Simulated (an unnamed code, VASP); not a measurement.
GaN in VASP and in the unnamed code

```
Ga N
1.0
     3.17174    0.00000    0.00000
    -1.58587    2.74681    0.00000
     0.00000    0.00000    5.16778
Ga N
2 2
Direct
  0.33333 0.66667 0.99920
  0.66667 0.33333 0.49920
  0.33333 0.66667 0.37580
  0.66667 0.33333 0.87580
```

Alike in both runs: task single point; functional PBEsol; k mesh 8 × 8 × 4; non-collinear spin, spin-orbit coupling.

```csv
,VASP,unnamed code
version,VASP 6.6.1,unnamed code
potentials or method,"VASP PAW PBE potentials, release 64 (Ga_d, N), cutoff 520 eV",all-electron LAPW
occupations,"gaussian, width 0.01 eV",fixed
```

|  | VASP | unnamed code | unnamed code less VASP |
| --- | --- | --- | --- |
| pressure (GPa) | 1.7 | 1.9 | +0.21 |

VASP's potentials were made for PBE, not for PBEsol. The unnamed code ran all-electron here, and VASP with PAW potentials.

Run times:

- unnamed code: 148 s of wall time on 2 threads of an Arm Neoverse V1, started by `dft run input.yaml --threads 2 --pin off --max-ram 5120MiB --backend cpu --events-out ev --progress --plain --runs-dir out`.

Each run was timed once on a host shared with other jobs, which can slow it. A run may also have computed things that aren't shown. The unnamed code was a development build. These times show the scale of the cost.
